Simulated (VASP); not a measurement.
# LiH13O7 in VASP: further runs

The runs below take LiH13O7 through single point, with PBE+D3(BJ).

All numbers are computed with VASP 6.6.1; they aren't measurements. Logs are shortened: lines on timing, memory, paths and dates and some standing lists are left out, and cuts for length are marked.

### Step 1. The cell of the first run

The cell holds a disordered packing, 21 atoms: a = 6.269 Å, b = 6.269 Å, c = 6.269 Å, α = 90.00°, β = 90.00°, γ = 90.00°.

### Step 2. Single point, PBE+D3(BJ)

Contents of INCAR:

```
  PREC = Accurate
  ENCUT = 650
  EDIFF = 1E-6
  ISMEAR = -1
  SIGMA = 0.05
  LREAL = False
  LASPH = True
  NELM = 120
  ALGO = Normal
  ISIF = 2
  LWAVE = False
  LCHARG = True
  GGA = PE
  IVDW = 12
  LELF = True
  LVHAR = True
  NBANDS = 45
  GGA_COMPAT = False
```

Contents of KPOINTS:

```
regular mesh
0
Gamma
  1 1 1
```

Contents of POSCAR:

```
LiH13O7
1.0
    6.2692210000      0.0000000000      0.0000000000
    0.0000000000      6.2692210000      0.0000000000
    0.0000000000      0.0000000000      6.2692210000
O H Li
7 13 1
Direct
    0.6831151749      1.0951280869      0.3796484444
    0.0130159712      0.8961878996      0.7746895507
    0.0742356985      0.4661185178      0.2193414461
    0.3898410983      0.6235543459      0.5022314575
    0.3737784966      0.8425448712      0.9921168834
    1.0400494735      0.2520568345      0.5581235691
    0.7543042429      0.6918881947      0.3173440528
    0.5775996731      1.1075857750      0.5032363670
    0.7322600368      0.9590505742      0.4178509579
   -0.1425376454      0.9124419126      0.8449215620
    0.0329865545      1.0062175189      0.6583114553
   -0.0714761850      0.4918154903      0.1725254222
    0.1874714578      0.5357922460      0.1388848790
    0.5231590974      0.6478954881      0.4083282437
    0.4222853206      0.5462879678      0.6243837951
    0.2326445343      0.8889302196      0.9439290783
    0.4476313724      0.9142762713      1.1078728920
    1.1576717426      0.2690924439      0.4620669777
    0.9068112290      0.3014728624      0.4819737572
    0.7481950309      0.7988552326      0.2184641441
    0.0265902255      0.6192316398      0.5149922135
```

Potentials or basis: VASP PAW PBE potentials, release 64 (O, H, Li_sv).

The run is started by

```sh
cat potpaw_PBE.64/O/POTCAR potpaw_PBE.64/H/POTCAR potpaw_PBE.64/Li_sv/POTCAR > POTCAR
mpirun -np 1 vasp_gam > vasp.out
```

OUTCAR:

```text
PREC = Accurate
   ENCUT = 650
   EDIFF = 1E-6
   ISMEAR = -1
   LREAL = False
   LASPH = True
   NELM = 120
   ISIF = 2
   GGA = PE
   IVDW = 12
 IVDW          = 12

 ion  position               nearest neighbor table
   1  0.683  0.095  0.380-   9 0.94   8 1.02
   2  0.013  0.896  0.775-  11 1.01  10 1.07
   3  0.074  0.466  0.219-  12 0.97  13 0.97  21 2.11
   4  0.390  0.624  0.502-  15 0.93  14 1.03  21 2.28
   5  0.374  0.843  0.992-  17 0.97  16 0.98
   6  0.040  0.252  0.558-  18 0.96  19 1.01
   7  0.754  0.692  0.317-  20 0.91  21 2.16
   8  0.578  0.108  0.503-   1 1.02
   9  0.732  0.959  0.418-   1 0.94
  10  0.857  0.912  0.845-   2 1.07
  11  0.033  0.006  0.658-   2 1.01
  12  0.929  0.492  0.173-   3 0.97
  13  0.187  0.536  0.139-   3 0.97
  14  0.523  0.648  0.408-   4 1.03
  15  0.422  0.546  0.624-   4 0.93
  16  0.233  0.889  0.944-   5 0.98
  17  0.448  0.914  0.108-   5 0.97
  18  0.158  0.269  0.462-   6 0.96
  19  0.907  0.301  0.482-   6 1.01
  20  0.748  0.799  0.218-   7 0.91
  21  0.027  0.619  0.515-   3 2.11   7 2.16   4 2.28

  LATTYP: Found a simple cubic cell.
 ALAT       =     6.2692210000

  Lattice vectors:

 A1 = (   6.2692210000,   0.0000000000,   0.0000000000)
 A2 = (   0.0000000000,   6.2692210000,   0.0000000000)
 A3 = (   0.0000000000,   0.0000000000,   6.2692210000)

Analysis of symmetry for initial positions (statically):
=====================================================================
 Subroutine PRICEL returns:
 Original cell was already a primitive cell.

 Routine SETGRP: Setting up the symmetry group for a
 simple cubic supercell.

 Subroutine GETGRP returns: Found  1 space group operations
 (whereof  1 operations were pure point group operations)
 out of a pool of 48 trial point group operations.

The static configuration has the point symmetry C_1 .

Analysis of symmetry for dynamics (positions and initial velocities):
=====================================================================
 Subroutine PRICEL returns:
 Original cell was already a primitive cell.

 Routine SETGRP: Setting up the symmetry group for a
 simple cubic supercell.

 Subroutine GETGRP returns: Found  1 space group operations
 (whereof  1 operations were pure point group operations)
 out of a pool of 48 trial point group operations.

The dynamic configuration has the point symmetry C_1 .

[... 115 lines left out ...]
   NSW    =      0    number of steps for IOM
   IBRION =     -1    ionic relax: 0-MD 1-quasi-New 2-CG
   NFREE  =      0    steps in history (QN), initial steepest desc. (CG)
   ISIF   =      2    stress and relaxation
   ISYM   =      2    0-nonsym 1-usesym 2-fastsym
   POTIM  = 0.5000    time-step for ionic-motion
   TEBEG  =    0.0;   TEEND  =   0.0 temperature during run
   PSTRESS=    0.0 pullay stress
   NELECT =      58.0000    total number of electrons
   NUPDOWN=      -1.0000    fix difference up-down
   EMIN   =  10.00;   EMAX   =-10.00  energy-range for DOS
   EFERMI =   0.00;   METHOD = LEGACY
   ISMEAR =    -1;   SIGMA  =   0.05  broadening in eV -4-tet -1-fermi 0-gaus
   EFERMI_NEDOS =   21; number of points for ismear=-14 and -15
   IALGO  =     38    algorithm
   IMIX   =      4    mixing-type and parameters
     AMIX     =   0.40;   BMIX     =  1.00
     AMIX_MAG =   1.60;   BMIX_MAG =  1.00
  volume/ion in A,a.u.               =      11.73        79.18
  Fermi-wavevector in a.u.,A,eV,Ry     =   1.010812  1.910159 13.901641  1.021742
  Thomas-Fermi vector in A             =   2.143824
   LORBIT       =      0    0 simple, 1 ext, 2 COOP (PROOUT), +10 PAW based schemes
   GGA     = PE    functional components
   LHFCALC =     F    Hartree Fock is set to
   AEXX    =    0.0000 exact exchange contribution
   IVDW    =    12    specifies the selected vdW correction
   LEPSILON=     F    determine dielectric tensor
   LRPA    =     F    only Hartree local field effects (RPA)
 non-spin polarized calculation
  energy-cutoff  :      650.00
  volume of cell :      246.40
 maximum number of plane-waves:      4586
 NGX is ok and might be reduce to    54

 number of electron      58.0000001 magnetization

 Free energy of the ion-electron system (eV)
  ---------------------------------------------------
  ext. energy  EPLUGINS =         0.00000000
  ---------------------------------------------------
  free energy    TOTEN  =       -99.94098510 eV

  energy without entropy =      -99.94098510  energy(sigma->0) =      -99.94098510

 E-fermi :  -1.4341     XC(G=0):  -6.2952

 val. band max:       -2.6700743036   @ k =   0.0000   0.0000   0.0000
 cond. band min:       0.3187207169   @ k =   0.0000   0.0000   0.0000
 fundamental gap:      2.9887950205
 Fermi energy:        -1.4341320422

 k-point     1 :       0.0000    0.0000    0.0000
  band No.  band energies     occupation
      1     -46.8578      2.00000
      2     -23.1088      2.00000
      3     -22.6035      2.00000
      4     -22.1415      2.00000
      5     -21.9947      2.00000
      6     -21.5513      2.00000
[... 33 lines left out ...]
     40       6.4112      0.00000
     41       6.5784      0.00000
 [bands above 41 left out]

------------------------ aborting loop because EDIFF is reached ----------------------------------------

 Edisp (eV)   -0.73114

 E8    (eV) :    -0.1696

  FORCE on cell =-STRESS in cart. coord.  units (eV):
  Direction    XX          YY          ZZ          XY          YZ          ZX
  --------------------------------------------------------------------------------------
  -------------------------------------------------------------------------------------
  Total      -4.89753     5.77104     1.00214    -1.94358    -3.39068     2.58643
  in kB     -31.84541    37.52527     6.51623   -12.63784   -22.04733    16.81783
  external pressure =        4.07 kB  Pullay stress =        0.00 kB

 VOLUME and BASIS-vectors are now :
 -----------------------------------------------------------------------------
  energy-cutoff  :      650.00
  volume of cell :      246.40
      direct lattice vectors                 reciprocal lattice vectors
     6.269221000  0.000000000  0.000000000     0.159509451  0.000000000  0.000000000
     0.000000000  6.269221000  0.000000000     0.000000000  0.159509451  0.000000000
     0.000000000  0.000000000  6.269221000     0.000000000  0.000000000  0.159509451

 POSITION                                       TOTAL-FORCE (eV/Angst)
 -----------------------------------------------------------------------------------
      4.28260      0.59638      2.38010        -2.783603      2.880198      1.565640
      0.08160      5.61840      4.85670        -2.860989     -0.526064      0.865016
      0.46540      2.92220      1.37510         1.171678     -0.854790      0.068651
      2.44400      3.90920      3.14860        -1.419018      1.108740     -1.933739
      2.34330      5.28210      6.21980         0.989922     -1.143086     -0.222462
      0.25108      1.58020      3.49900        -1.307005      0.572953      1.061488
[... 13 lines left out ...]
      4.69060      5.00820      1.36960        -0.036493      2.042492     -2.553527
      0.16670      3.88210      3.22860         0.319513      0.441236     -0.561606
 -----------------------------------------------------------------------------------
    total drift:                               -0.000314      0.000557      0.000298

  FREE ENERGIE OF THE ION-ELECTRON SYSTEM (eV)
  ---------------------------------------------------
  free  energy   TOTEN  =      -100.6721297088 eV

  energy  without entropy=     -100.6721297088  energy(sigma->0) =     -100.67212971
```

OSZICAR:

```text
N       E                     dE             d eps       ncg     rms          rms(c)
DAV:   1     0.560569511905E+03    0.56057E+03   -0.33920E+04    90   0.142E+03
DAV:   2    -0.478885298320E+02   -0.60846E+03   -0.58253E+03   111   0.325E+02
DAV:   3    -0.109192877597E+03   -0.61304E+02   -0.60925E+02   108   0.110E+02
DAV:   4    -0.112434982049E+03   -0.32421E+01   -0.32315E+01   164   0.179E+01
DAV:   5    -0.112529548465E+03   -0.94566E-01   -0.94540E-01   124   0.222E+00    0.205E+01
DAV:   6    -0.100562412484E+03    0.11967E+02   -0.38461E+01   103   0.276E+01    0.760E+00
DAV:   7    -0.100196785916E+03    0.36563E+00   -0.14611E+00   116   0.535E+00    0.486E+00
DAV:   8    -0.999379565766E+02    0.25883E+00   -0.53698E-01   108   0.422E+00    0.859E-01
DAV:   9    -0.999309446807E+02    0.70119E-02   -0.83605E-02   116   0.140E+00    0.392E-01
DAV:  10    -0.999383633565E+02   -0.74187E-02   -0.12350E-02   100   0.551E-01    0.206E-01
DAV:  11    -0.999403299390E+02   -0.19666E-02   -0.25938E-03   100   0.354E-01    0.705E-02
DAV:  12    -0.999410248423E+02   -0.69490E-03   -0.11338E-03   103   0.212E-01    0.372E-02
DAV:  13    -0.999410264827E+02   -0.16404E-05   -0.17475E-04   100   0.740E-02    0.135E-02
DAV:  14    -0.999409882835E+02    0.38199E-04   -0.32993E-05    95   0.283E-02    0.641E-03
DAV:  15    -0.999409858450E+02    0.24385E-05   -0.31879E-06   116   0.100E-02    0.382E-03
DAV:  16    -0.999409851025E+02    0.74255E-06   -0.13487E-06    71   0.693E-03
   1 F= -.10067213E+03 E0= -.10067213E+03  d E =-.473740E-10
```

Wall time 45 s (1 thread of Intel Xeon (Emerald Rapids), shared host); peak memory 0.37 GiB.

Results:

```yaml
Free_energy: -100.6721 eV
Pressure: 0.4 GPa
Largest_force: 4.301 eV/Å
Dispersion_energy_per_atom: -0.035 eV
```

Forces on the atoms (eV/Å):
```
O   -2.784  2.880  1.566
O   -2.861 -0.526  0.865
O    1.172 -0.855  0.069
O   -1.419  1.109 -1.934
O    0.990 -1.143 -0.222
O   -1.307  0.573  1.061
O    0.064 -2.590  2.742
H    0.847  0.330 -1.621
H    1.237 -2.768  0.214
H    3.187 -0.037 -1.748
H   -0.648  0.289  0.918
H   -0.162  0.875 -0.336
H   -0.440  0.311 -0.280
H    0.358 -0.125  0.411
H    0.964 -0.937  1.917
H   -0.047  0.645  0.345
H   -0.853  0.429  0.015
H    0.253  0.414 -0.992
H    1.166 -1.360  0.127
H   -0.036  2.042 -2.554
Li   0.320  0.441 -0.562
```

Caveat: the k points lie up to 1.00 Å⁻¹ apart, too coarse for converged energies, forces and pressures; the atoms stand as in a frame of molecular dynamics.

### Step 3. Single point, PBE+D3(BJ)

Contents of INCAR:

```
SYSTEM = LiH13O7
ALGO = Normal ; EDIFF = 1E-6
ENCUT = 650 ; GGA = PE
GGA_COMPAT = .FALSE. ; ISIF = 2
ISMEAR = -1 ; IVDW = 12
LASPH = .TRUE. ; LCHARG = .TRUE.
LELF = .TRUE. ; LREAL = .FALSE.
LVHAR = .TRUE. ; LWAVE = .FALSE.
NBANDS = 45 ; NELM = 120
PREC = Accurate ; SIGMA = 0.05
```

Contents of KPOINTS:

```
k-points
0
G
  1 1 1
  0 0 0
```

Contents of POSCAR:

```
LiH13O7
1.0
    6.2692210000      0.0000000000      0.0000000000
    0.0000000000      6.2692210000      0.0000000000
    0.0000000000      0.0000000000      6.2692210000
O H Li
7 13 1
Direct
    0.8457191093      1.1356275365      0.2893022913
   -0.1230774924      0.7451484004      0.8030822330
    0.1791610154      0.3708594736      0.0827694541
    0.3371710776      0.7670171461      0.5312940794
    0.2738298746      0.9140210562      0.9831843542
    1.0788102700      0.2695869232      0.6217040363
    0.7316539009      0.6974391236      0.4140386820
    0.9509315432      1.1187992894      0.1763696000
    0.7541766353      1.0121034176      0.2854102607
   -0.2046665766      0.7419741623      0.6754906232
   -0.1687929011      0.8439166525      0.9096823991
    0.1690800181      0.3850877166     -0.0635485653
    0.0593215648      0.4573454979      0.1296811837
    0.4828829611      0.7345569729      0.4781136285
    0.3575882873      0.8188577177      0.6640537955
    0.1403364150      0.8383497726      0.9930579892
    0.3113624484      0.8710013573      1.1303637246
    1.1457085338      0.1589830698      0.7189569486
    1.0610887700      0.1802137778      0.4891038296
    0.6605764895      0.5869309760      0.3453379614
    0.0433546688      0.6367776794      0.5641530263
```

Potentials or basis: VASP PAW PBE potentials, release 64 (O, H, Li_sv).

The run is started by

```sh
cat potpaw_PBE.64/O/POTCAR potpaw_PBE.64/H/POTCAR potpaw_PBE.64/Li_sv/POTCAR > POTCAR
mpirun -np 1 vasp_gam > vasp.out
```

Wall time 48 s (1 thread of Intel Xeon 8481C, shared host); peak memory 0.36 GiB.

Results (log left out):

| Quantity | Value |
| --- | --- |
| Free energy | -101.0376 eV |
| Pressure | 1.9 GPa |
| Largest force | 4.590 eV/Å |
| Dispersion energy per atom | -0.035 eV |

Forces in eV/Å, atoms in the order of the input:
```
O    0.493  0.585 -0.313
O    2.332 -0.676  1.807
O   -0.121  0.155  2.870
O   -2.073 -1.564 -3.652
O    0.072 -0.493  1.298
O    0.990 -1.832  0.374
O    1.274  1.969  1.185
H    0.083  0.176 -0.208
H   -0.246 -1.007  0.340
H   -2.314  0.248 -1.901
H   -0.707  0.463 -0.049
H    0.051  0.178 -2.984
H   -0.163 -0.009  0.250
H    0.967  0.039 -0.146
H    0.691  1.682  4.214
H   -0.840 -0.298 -1.128
H    0.992  0.744 -0.357
H   -0.549  1.292 -0.759
H   -0.555  0.908  0.702
H   -0.589 -2.154 -1.100
Li   0.211 -0.407 -0.444
```

Stress tensor (GPa, compression positive):
```
1.05 0.95 0.71
0.95 0.54 2.78
0.71 2.78 4.05
```

Levels at points of the mesh, in eV from the Fermi level:
| k point | band 27 | band 28 | band 29 | band 30 | band 31 | band 32 |
| --- | --- | --- | --- | --- | --- | --- |
| (0.00, 0.00, 0.00) | -2.39 | -1.46 | -1.19 | 2.22 | 5.28 | 5.67 |

Caveat: the k points lie up to 1.00 Å⁻¹ apart, too coarse for converged energies, forces and pressures; the atoms stand as in a frame of molecular dynamics.
